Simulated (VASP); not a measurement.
# AcP (P6_3/mmc) in VASP: notebook

AcP is run at these levels: PBEsol; tasks: single point, relaxation of shape and atoms at fixed volume.

All numbers are computed with VASP 6.6.1; they aren't measurements. Logs are shortened: lines on timing, memory, paths and dates and some standing lists are left out, and cuts for length are marked.

## (1) The cell of the first run

It takes space group P6_3/mmc (No. 194, hexagonal). The conventional cell has a = 4.273 Å, b = 4.273 Å, c = 7.465 Å, α = 90.00°, β = 90.00°, γ = 120.00°. Within 4.1 Å of Ac (site symmetry -6m2) lie 6 P at 3.09 Å. Within 4.1 Å of P (site symmetry -3m) lie 6 Ac at 3.09 Å and 2 P at 3.73 Å.

## (2) Single point, PBEsol

INCAR

```
SYSTEM = AcP
PREC     = Accurate       ! precision mode
ENCUT    = 520            ! plane-wave cutoff, eV
EDIFF    = 1E-6           ! SCF threshold, eV
ISMEAR   = 0              ! smearing method
SIGMA    = 0.05           ! smearing width, eV
LREAL    = .FALSE.        ! projectors in reciprocal space
LASPH    = .TRUE.         ! aspherical terms in the spheres
NELM     = 100            ! most SCF steps
ALGO     = Normal         ! electronic algorithm
ISIF     = 2              ! what is computed and relaxed
LWAVE    = .FALSE.        ! write WAVECAR
LCHARG   = .FALSE.        ! write CHGCAR
GGA      = PS             ! functional
NBANDS   = 24             ! bands
```

KPOINTS

```
regular mesh
0
G
  10 10 6
  0 0 0
```

POSCAR

```
AcP
1.0
    4.2734615858     -0.0000000001      0.0000000000
   -2.1367307928      3.7009262955      0.0000000000
    0.0000000000      0.0000000000      7.4651367795
Ac P
2 2
Direct
    0.3333333333      0.6666666667      0.2500000000
    0.6666666667      0.3333333333      0.7500000000
    0.0000000000      0.0000000000      0.0000000000
    0.0000000000      0.0000000000      0.5000000000
```

Potentials or basis: VASP PAW PBE potentials, release 64 (Ac, P).

The run is started by

```console
> cat potpaw_PBE.64/Ac/POTCAR potpaw_PBE.64/P/POTCAR > POTCAR
> mpirun -np 1 vasp_std > vasp.out
```

OUTCAR:

```text
SYSTEM = AcP
   PREC = Accurate
   ENCUT = 520
   EDIFF = 1E-6
   ISMEAR = 0
   LREAL = .FALSE.
   LASPH = .TRUE.
   NELM = 100
   ISIF = 2
   GGA = PS

 ion  position               nearest neighbor table
   1  0.333  0.667  0.250-   3 3.09   4 3.09   3 3.09   4 3.09   3 3.09   4 3.09
   2  0.667  0.333  0.750-   3 3.09   4 3.09   3 3.09   4 3.09   3 3.09   4 3.09
   3  0.000  0.000  0.000-   1 3.09   2 3.09   2 3.09   1 3.09   2 3.09   1 3.09
   4  0.000  0.000  0.500-   1 3.09   2 3.09   2 3.09   1 3.09   2 3.09   1 3.09

  LATTYP: Found a hexagonal cell.
 ALAT       =     4.2734615858
 C/A-ratio  =     1.7468594556

  Lattice vectors:

 A1 = (   4.2734615858,  -0.0000000001,   0.0000000000)
 A2 = (  -2.1367307928,   3.7009262955,   0.0000000000)
 A3 = (   0.0000000000,   0.0000000000,   7.4651367795)

Analysis of symmetry for initial positions (statically):
=====================================================================
 Subroutine PRICEL returns:
 Original cell was already a primitive cell.

 Routine SETGRP: Setting up the symmetry group for a
 hexagonal supercell.

 Subroutine GETGRP returns: Found 24 space group operations
 (whereof 12 operations were pure point group operations)
 out of a pool of 24 trial point group operations.

The static configuration has the point symmetry D_3d.
 The point group associated with its full space group is D_6h.

Analysis of symmetry for dynamics (positions and initial velocities):
=====================================================================
 Subroutine PRICEL returns:
 Original cell was already a primitive cell.

 Routine SETGRP: Setting up the symmetry group for a
 hexagonal supercell.

 Subroutine GETGRP returns: Found 24 space group operations
 (whereof 12 operations were pure point group operations)
 out of a pool of 24 trial point group operations.

The dynamic configuration has the point symmetry D_3d.
 The point group associated with its full space group is D_6h.

 Subroutine INISYM returns: Found 24 space group operations
 (whereof 12 operations are pure point group operations),
 and found     1 'primitive' translations

----------------------------------------------------------------------------------------

                                     Primitive cell

  volume of cell :     118.0669

  direct lattice vectors                    reciprocal lattice vectors
     4.273461586 -0.000000000  0.000000000     0.234002337  0.135101312  0.000000000
    -2.136730793  3.700926295  0.000000000     0.000000000  0.270202625  0.000000000
     0.000000000  0.000000000  7.465136779     0.000000000  0.000000000  0.133956018

  length of vectors
     4.273461586  4.273461586  7.465136779     0.270202625  0.270202625  0.133956018

  position of ions in fractional coordinates (direct lattice)
     0.333333333  0.666666667  0.250000000
     0.666666667  0.333333333  0.750000000
     0.000000000  0.000000000  0.000000000
     0.000000000  0.000000000  0.500000000

  ion indices of the primitive-cell ions
   primitive index   ion index
                 1           1
                 2           2
                 3           3
                 4           4

----------------------------------------------------------------------------------------

 KPOINTS: regular mesh

Automatic generation of k-mesh.
 Grid dimensions read from file:
 generate k-points for:   10   10    6

 Generating k-lattice:

  Cartesian coordinates                     Fractional coordinates (reciprocal lattice)
     0.023400234  0.013510131  0.000000000     0.100000000  0.000000000  0.000000000
     0.000000000  0.027020263  0.000000000    -0.000000000  0.100000000  0.000000000
     0.000000000  0.000000000  0.022326003     0.000000000  0.000000000  0.166666667

  Length of vectors
     0.027020263  0.027020263  0.022326003

  Shift w.r.t. Gamma in fractional coordinates (k-lattice)
     0.000000000  0.000000000  0.000000000

 Subroutine IBZKPT returns following result:
 ===========================================

 Found     56 irreducible k-points:

 Following reciprocal coordinates:
            Coordinates               Weight
  0.000000  0.000000  0.000000      1.000000
  0.100000  0.000000  0.000000      6.000000
  0.200000  0.000000  0.000000      6.000000
  0.300000  0.000000  0.000000      6.000000
  0.400000  0.000000  0.000000      6.000000
  0.500000 -0.000000  0.000000      3.000000
[... 16 lines left out ...]
  0.300000  0.100000  0.166667     24.000000
  0.400000  0.100000  0.166667     24.000000
 [... further k-points ...]
   k-points           NKPTS =     56   k-points in BZ     NKDIM =     56   number of bands    NBANDS=     24
   number of dos      NEDOS =    301   number of ions     NIONS =      4
   total plane-waves  NPLWV =  57344
   dimension x,y,z NGX =    32 NGY =   32 NGZ =   56
   dimension x,y,z NGXF=    64 NGYF=   64 NGZF=  112
   ions per type =               2   2
   NGX,Y,Z   is equivalent  to a cutoff of  12.45, 12.45, 12.47 a.u.
   NGXF,Y,Z  is equivalent  to a cutoff of  24.90, 24.90, 24.94 a.u.
 SYSTEM =  AcP
   PREC   = accura    normal or accurate (medium, high low for compatibility)
   ISTART =      0    job   : 0-new  1-cont  2-samecut
   ICHARG =      2    charge: 1-file 2-atom 10-const
   ISPIN  =      1    spin polarized calculation?
   LNONCOLLINEAR =      F non collinear calculations
   LSORBIT =      F    spin-orbit coupling
   LASPH  =      T    aspherical Exc in radial PAW
   ENCUT  =  520.0 eV  38.22 Ry    6.18 a.u.   7.95  7.95 13.88*2*pi/ulx,y,z
   NELM   =    100;   NELMIN=  2; NELMDL= -5     # of ELM steps
   EDIFF  = 0.1E-05   stopping-criterion for ELM
   LREAL  =      F    real-space projection
   EDIFFG = 0.1E-04   stopping-criterion for IOM
   NSW    =      0    number of steps for IOM
   IBRION =     -1    ionic relax: 0-MD 1-quasi-New 2-CG
   NFREE  =      0    steps in history (QN), initial steepest desc. (CG)
   ISIF   =      2    stress and relaxation
   ISYM   =      2    0-nonsym 1-usesym 2-fastsym
   POTIM  = 0.5000    time-step for ionic-motion
   TEBEG  =    0.0;   TEEND  =   0.0 temperature during run
   PSTRESS=    0.0 pullay stress
   NELECT =      32.0000    total number of electrons
   NUPDOWN=      -1.0000    fix difference up-down
   EMIN   =  10.00;   EMAX   =-10.00  energy-range for DOS
[... 5 lines left out ...]
     AMIX     =   0.40;   BMIX     =  1.00
     AMIX_MAG =   1.60;   BMIX_MAG =  1.00
  volume/ion in A,a.u.               =      29.52       199.19
  Fermi-wavevector in a.u.,A,eV,Ry     =   1.059454  2.002078 15.271765  1.122443
  Thomas-Fermi vector in A             =   2.194800
   LORBIT       =      0    0 simple, 1 ext, 2 COOP (PROOUT), +10 PAW based schemes
   GGA     = PS    functional components
   LHFCALC =     F    Hartree Fock is set to
   AEXX    =    0.0000 exact exchange contribution
   IVDW    =     0    specifies the selected vdW correction
   LEPSILON=     F    determine dielectric tensor
   LRPA    =     F    only Hartree local field effects (RPA)
 non-spin polarized calculation
 Gauss-broadening in eV      SIGMA  =   0.05
  energy-cutoff  :      520.00
  volume of cell :      118.07
 maximum number of plane-waves:      3208
 NGX is ok and might be reduce to    32
   NGX = 15   NGY = 15   NGZ = 27

 number of electron      32.0000001 magnetization

 Free energy of the ion-electron system (eV)
  ---------------------------------------------------
  ext. energy  EPLUGINS =         0.00000000
  ---------------------------------------------------
  free energy    TOTEN  =       -26.03179556 eV

  energy without entropy =      -26.03128924  energy(sigma->0) =      -26.03154240

 E-fermi :   6.0280     XC(G=0):  -9.9003

 val. band max:        5.9922957926   @ k =   0.5000  -0.0000   0.0000
 cond. band min:       6.1135119948   @ k =   0.3000   0.0000   0.0000
 fundamental gap:      0.1212162022
 Fermi energy:         6.0279688647

 k-point     1 :       0.0000    0.0000    0.0000
  band No.  band energies     occupation
      1     -28.5405      2.00000
      2     -28.5162      2.00000
      3      -9.0143      2.00000
      4      -8.1497      2.00000
      5      -8.1497      2.00000
      6      -8.1276      2.00000
[... 16 lines left out ...]
     23       8.4365      0.00000
     24      11.2681      0.00000

 k-point     2 :       0.1000    0.0000    0.0000
  band No.  band energies     occupation
      1     -28.5372      2.00000
      2     -28.5140      2.00000
      3      -8.9744      2.00000
      4      -8.2394      2.00000
      5      -8.1918      2.00000
      6      -8.1750      2.00000
[... 16 lines left out ...]
     23       9.2169      0.00000
     24      10.7320      0.00000

 k-point     3 :       0.2000    0.0000    0.0000
  band No.  band energies     occupation
      1     -28.5285      2.00000
      2     -28.5084      2.00000
      3      -8.8626      2.00000
      4      -8.4920      2.00000
      5      -8.3668      2.00000
      6      -8.2322      2.00000
[... 16 lines left out ...]
     23      10.1402      0.00000
     24      10.3510      0.00000

 k-point     4 :       0.3000    0.0000    0.0000
  band No.  band energies     occupation
      1     -28.5173      2.00000
      2     -28.5019      2.00000
      3      -8.7723      2.00000
      4      -8.7036      2.00000
      5      -8.5621      2.00000
      6      -8.2957      2.00000
[... 16 lines left out ...]
     23      10.6305      0.00000
     24      10.8994      0.00000

 k-point     5 :       0.4000    0.0000    0.0000
  band No.  band energies     occupation
      1     -28.5075      2.00000
      2     -28.4972      2.00000
      3      -8.9760      2.00000
      4      -8.7108      2.00000
      5      -8.5386      2.00000
      6      -8.3441      2.00000
[... 451 lines left out ...]
 k-point    22 :       0.2000    0.1000    0.1667
  band No.  band energies     occupation
      1     -28.5201      2.00000
      2     -28.5052      2.00000
      3      -8.7599      2.00000
      4      -8.6529      2.00000
      5      -8.4799      2.00000
      6      -8.2712      2.00000
[... 16 lines left out ...]
     23       9.9327      0.00000
     24      10.8122      0.00000

 k-point    23 :       0.3000    0.1000    0.1667
  band No.  band energies     occupation
      1     -28.5099      2.00000
      2     -28.4993      2.00000
      3      -8.8843      2.00000
      4      -8.7099      2.00000
      5      -8.5224      2.00000
      6      -8.3460      2.00000
[... 16 lines left out ...]
     23      10.3961      0.00000
     24      11.0313      0.00000

 k-point    24 :       0.4000    0.1000    0.1667
  band No.  band energies     occupation
      1     -28.5029      2.00000
      2     -28.4963      2.00000
      3      -9.0087      2.00000
      4      -8.7725      2.00000
      5      -8.4430      2.00000
      6      -8.3765      2.00000
[... 16 lines left out ...]
     23      10.8215      0.00000
     24      11.1557      0.00000

 [... further k-points ...]

------------------------ aborting loop because EDIFF is reached ----------------------------------------

  FORCE on cell =-STRESS in cart. coord.  units (eV):
  Direction    XX          YY          ZZ          XY          YZ          ZX
  --------------------------------------------------------------------------------------
  -------------------------------------------------------------------------------------
  Total        0.0449866      0.0449866      0.0423457      0.0000000     -0.0000000     -0.0000000
  in kB        0.6104716      0.6104716      0.5746351      0.0000000     -0.0000000     -0.0000000
  external PRESSURE =       0.5985261 kB  Pullay stress =       0.0000000 kB

 VOLUME and BASIS-vectors are now :
 -----------------------------------------------------------------------------
  energy-cutoff  :      520.00
  volume of cell :      118.07
      direct lattice vectors                 reciprocal lattice vectors
     4.273461586 -0.000000000  0.000000000     0.234002337  0.135101312  0.000000000
    -2.136730793  3.700926295  0.000000000     0.000000000  0.270202625  0.000000000
     0.000000000  0.000000000  7.465136779     0.000000000  0.000000000  0.133956018

 POSITION                                       TOTAL-FORCE (eV/Angst)
 -----------------------------------------------------------------------------------
     -0.00000      2.46728      1.86628         0.000000     -0.000000      0.000000
      2.13673      1.23364      5.59885        -0.000000     -0.000000      0.000000
      0.00000      0.00000      0.00000        -0.000000      0.000000      0.000000
      0.00000      0.00000      3.73257        -0.000000      0.000000      0.000000
 -----------------------------------------------------------------------------------
    total drift:                                0.000000     -0.000000      0.000000

  FREE ENERGIE OF THE ION-ELECTRON SYSTEM (eV)
  ---------------------------------------------------
  free  energy   TOTEN  =       -26.0317955627 eV

  energy  without entropy=      -26.0312892384  energy(sigma->0) =      -26.03154240
```

Run time: 75 s. Hardware: 1 thread of AMD EPYC 9R45 (Zen 5), shared host; peak memory 0.3 GiB.

What came out:

| Quantity | Value |
| --- | --- |
| Free energy | -26.0318 eV |
| Pressure | 0.1 GPa |
| Band gap on the k mesh | zero (bands 16 and 17 overlap by 0.31 eV) |

Levels at points of the mesh, in eV from the Fermi level:
```tsv
k point	band 12	band 13	band 14	band 15	band 16	band 17	band 18	band 19	band 20	band 21
(0.00, 0.00, 0.00)	-1.40	-1.40	-0.96	-0.96	0.26	0.85	1.46	1.72	1.72	2.36
(0.50, 0.00, 0.00)	-1.97	-1.92	-1.78	-0.45	-0.15	-0.04	2.26	3.16	3.74	4.22
(0.00, 0.00, 0.50)	-2.37	-1.28	-1.28	-1.28	-1.28	2.31	2.31	2.84	2.84	3.07
(0.50, 0.00, 0.50)	-2.43	-1.95	-1.95	-1.27	-1.27	1.29	1.29	4.47	4.47	4.54
```

Caveat: the PAW data sets were made with another functional, which shifts forces and pressure a little; spin-orbit coupling is left out, which moves the levels of the heavy elements.

## (3) Relaxation of shape and atoms at fixed volume, PBEsol

INCAR

```
SYSTEM = AcP
PREC = Accurate
ENCUT = 600
EDIFF = 1E-7
ISMEAR = 0
SIGMA = 0.05
LREAL = .FALSE.
LASPH = .TRUE.
NELM = 100
ALGO = Normal
ISIF = 4
LWAVE = .FALSE.
LCHARG = .FALSE.
GGA = PS
IBRION = 2
NSW = 60
EDIFFG = -0.01
```

KPOINTS is that of step 2.

POSCAR

```
AcP
1.0
    4.2811029998     -0.0000000001      0.0000000000
   -2.1405514998      3.7075439541      0.0000000000
    0.0000000000      0.0000000000      7.4385112623
Ac P
2 2
Direct
    0.3333333333      0.6666666667      0.2500000000
    0.6666666667      0.3333333333      0.7500000000
    0.0000000000      0.0000000000      0.0000000000
    0.0000000000      0.0000000000      0.5000000000
```

Potentials or basis: VASP PAW PBE potentials, release 64 (Ac, P).

The run is started by

```console
> cat potpaw_PBE.64/Ac/POTCAR potpaw_PBE.64/P/POTCAR > POTCAR
> mpirun -np 1 vasp_std > vasp.out
```

OUTCAR:

```text
SYSTEM = AcP
   PREC = Accurate
   ENCUT = 600
   EDIFF = 1E-7
   ISMEAR = 0
   LREAL = .FALSE.
   LASPH = .TRUE.
   NELM = 100
   ISIF = 4
   GGA = PS
   IBRION = 2
   NSW = 60
   EDIFFG = -0.01

 ion  position               nearest neighbor table
   1  0.333  0.667  0.250-   3 3.09   4 3.09   3 3.09   4 3.09   3 3.09   4 3.09
   2  0.667  0.333  0.750-   3 3.09   4 3.09   3 3.09   4 3.09   3 3.09   4 3.09
   3  0.000  0.000  0.000-   1 3.09   2 3.09   1 3.09   2 3.09   2 3.09   1 3.09
   4  0.000  0.000  0.500-   1 3.09   2 3.09   1 3.09   2 3.09   2 3.09   1 3.09

  LATTYP: Found a hexagonal cell.
 ALAT       =     4.2811029998
 C/A-ratio  =     1.7375221439

  Lattice vectors:

 A1 = (   4.2811029998,  -0.0000000001,   0.0000000000)
 A2 = (  -2.1405514998,   3.7075439541,   0.0000000000)
 A3 = (   0.0000000000,   0.0000000000,   7.4385112623)

Analysis of symmetry for initial positions (statically):
[... 263 lines left out ...]
  free energy    TOTEN  =       -26.03206001 eV

  energy without entropy =      -26.03155450  energy(sigma->0) =      -26.03180725

 E-fermi :   6.0277     XC(G=0):  -9.9002

 val. band max:        5.9919981974   @ k =   0.5000   0.0000   0.0000
 cond. band min:       6.1136119280   @ k =   0.3000   0.0000   0.0000
 fundamental gap:      0.1216137305
 Fermi energy:         6.0277392440

 k-point     1 :       0.0000    0.0000    0.0000
  band No.  band energies     occupation
      1     -28.5397      2.00000
      2     -28.5154      2.00000
      3      -9.0139      2.00000
      4      -8.1491      2.00000
      5      -8.1491      2.00000
      6      -8.1271      2.00000
[... 541 lines left out ...]
     19       9.2976      0.00000
     20       9.6073      0.00000

 [... further k-points ...]

------------------------ aborting loop because EDIFF is reached ----------------------------------------

  FORCE on cell =-STRESS in cart. coord.  units (eV):
  Direction    XX          YY          ZZ          XY          YZ          ZX
  --------------------------------------------------------------------------------------
  -------------------------------------------------------------------------------------
  Total        0.0385689      0.0385689      0.0342180      0.0000000      0.0000000      0.0000000
  in kB        0.5233832      0.5233832      0.4643409      0.0000000      0.0000000      0.0000000
  external PRESSURE =       0.5037025 kB  Pullay stress =       0.0000000 kB
[... 19 lines left out ...]
  FREE ENERGIE OF THE ION-ELECTRON SYSTEM (eV)
  ---------------------------------------------------
  free  energy   TOTEN  =       -26.0320600076 eV

  energy  without entropy=      -26.0315544999  energy(sigma->0) =      -26.03180725

 reached required accuracy - stopping structural energy minimisation
```

It took 2.6 min on 1 thread of AMD EPYC 9R45 (Zen 5), shared host; peak memory 0.38 GiB.

What came out:

- Free energy: -26.0321 eV
- Energy gained by relaxing: 0.2 meV/atom
- Ionic steps: 3
- Pressure after relaxing: 0.1 GPa
- Band gap on the k mesh: zero (bands 16 and 17 overlap by 0.31 eV)

Step by step:
```csv
step,energy change (eV),largest force (eV/Å),pressure (GPa),volume (Å³)
1,0.0000,0.0000,0.09,118.07
2,-0.0006,0.0000,0.06,118.07
3,-0.0006,0.0000,0.05,118.07
```

Final structure:
```xyz
4
Lattice="4.2734 0.0000 0.0000 -2.1367 3.7009 0.0000 0.0000 0.0000 7.4652" Properties=species:S:1:pos:R:3 pbc="T T T"
Ac    0.0000    2.4673    1.8663
Ac    2.1367    1.2336    5.5989
P     0.0000    0.0000    7.4652
P     0.0000    0.0000    3.7326
```

Caveat: the PAW data sets were made with another functional, which shifts forces and pressure a little; spin-orbit coupling is left out, which moves the levels of the heavy elements.

(Continued in part 2 of 2.)

The gap in the log of VASP goes by the Fermi energy; the results here count the filled bands.